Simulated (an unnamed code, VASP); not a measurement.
Two plane-wave programs on HgTe

INCAR

```
ALGO = Normal
EDIFF = 1E-6
ENCUT = 520
GGA = PE
ISIF = 2
ISMEAR = 0
LASPH = T
LCHARG = F
LREAL = F
LWAVE = F
NBANDS = 16
NELM = 80
PREC = Accurate
SIGMA = 0.15
```

File KPOINTS:

```
k-points
0
Gamma
  14 14 14
```

File POSCAR:

```
HgTe
1.0
    1.2604283078      3.9613461103      3.9613461103
    3.9613461103      1.2604283078      3.9613461103
    3.9613461103      3.9613461103      1.2604283078
Hg Te
1 1
Direct
    0.0000000000      0.0000000000      0.0000000000
    0.7500000000      0.7500000000      0.7500000000
```

Input for the unnamed code:

```yaml
crystal:
  lattice:
    - [1.2604283078, 3.9613461103, 3.9613461103]
    - [3.9613461103, 1.2604283078, 3.9613461103]
    - [3.9613461103, 3.9613461103, 1.2604283078]
  atoms:
    - { symbol: Hg, position: [0.0, 0.0, 0.0] }
    - { symbol: Te, position: [0.75, 0.75, 0.75] }
basis:
  ecutwfc: 420
kpoints:
  mp_grid: { grid: [14, 14, 14] }
hamiltonian:
  xc: pbe
scf:
  occupations: { method: gaussian, width: 0.15 }
output:
  forces: true
  stress: true
  eigenvalues: true
```

Alike in both runs: task single point; functional PBE; k mesh 14 × 14 × 14; occupations gaussian, width 0.15 eV; no spin polarisation.

```csv
,VASP,unnamed code
version,VASP 6.6.1,unnamed code
potentials or method,"VASP PAW PBE potentials, release 64 (Hg, Te), cutoff 520 eV","scalar-relativistic, plane waves, PAW"
valence electrons in the cell,18,36
```

```tsv
	VASP	unnamed code	unnamed code less VASP
gap on the k mesh at the Fermi level (eV)	none	none	-
pressure (GPa)	16.9	16.6	-0.25
traceless stress, the component that is largest in VASP (GPa)	-5.64	-5.57	+0.065
rms of the force components (eV/Å)	1.606	1.575	-0.0319
```

Atom by atom the forces differ by 0.032 eV/Å (rms over components). A gap of «none» marks a metal or a gap that the smearing closes. The functional is the same, so the differences come from potentials, cutoffs and numerics. VASP's potentials hold 18 valence electrons a cell and the unnamed code's 36, so a difference there can come from the potentials and not from the codes.

Spin-orbit coupling is off throughout.

How long it took:

|  | unnamed code | VASP |
| --- | --- | --- |
| wall time | 38 s | not given |
| run on | 1 thread | 1 core |
| processor | Arm Neoverse V1 | Intel Xeon 8259CL |
| launch command | `dft run input.yaml --threads 1 --pin off --max-ram 2560MiB --backend cpu --events-out ev --progress --plain --runs-dir out` | `mpirun -np 1 vasp_std > vasp.out` |

Each time is that of a single run on a host shared with other jobs, which can slow it. A run may also have computed things that aren't shown. The unnamed code was a development build.
